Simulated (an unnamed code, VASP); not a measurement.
# WS: VASP beside the unnamed code

```
W S
1.0
     3.00789    0.00000    0.00000
     0.00000    3.00789    0.00000
     0.00000    0.00000    3.00789
W S
1 1
Direct
  0.50000 0.50000 0.50000
  0.00000 0.00000 0.00000
```

Alike in both runs: task relaxation of cell and atoms; functional PBEsol-based screened hybrid with a share of 0.25 of exact exchange and HFSCREEN = 0.207; k mesh 5 × 5 × 5; occupations fermi-dirac, width 0.05 eV; no spin polarisation.

|  | VASP | unnamed code |
| --- | --- | --- |
| version | VASP 6.6.1 | unnamed code |
| potentials or method | VASP PAW PBE potentials, release 64 (W_sv, S) | unnamed-code PAW |
| plane-wave cutoff (eV) | 600 | 420 |
| valence electrons in the cell | 20 | 20 |

|  | VASP | unnamed code | unnamed code less VASP |
| --- | --- | --- | --- |
| gap on the k mesh at the Fermi level, each at its own relaxed structure (eV) | none | none | - |
| relaxed volume (Å³/atom) | 12.96 | 12.96 | +0.002 |
| relaxed length of the cell vector where the two differ most in proportion (Å) | 2.959 | 2.960 | +0.0002 |

VASP's potentials were made for PBE, not for PBEsol-based screened hybrid. A gap of «none» marks a metal or a gap that the smearing closes.

The k mesh is coarse, so the values compare programs but aren't converged. Neither program's run includes spin-orbit coupling. Noted on the unnamed code's run: the plane-wave basis is chosen anew once the cell has moved, so the energies of steps on either side of that aren't comparable.

How long it took:

- unnamed code: 80 s of wall time on 1 NVIDIA H100 GPU, with 2 threads of an AMD EPYC 7R13 (Zen 3).

Each time is that of a single run on a shared host, so it is rough. The unnamed code's time covers its whole relaxation, of 6 steps. The unnamed code was a development build.
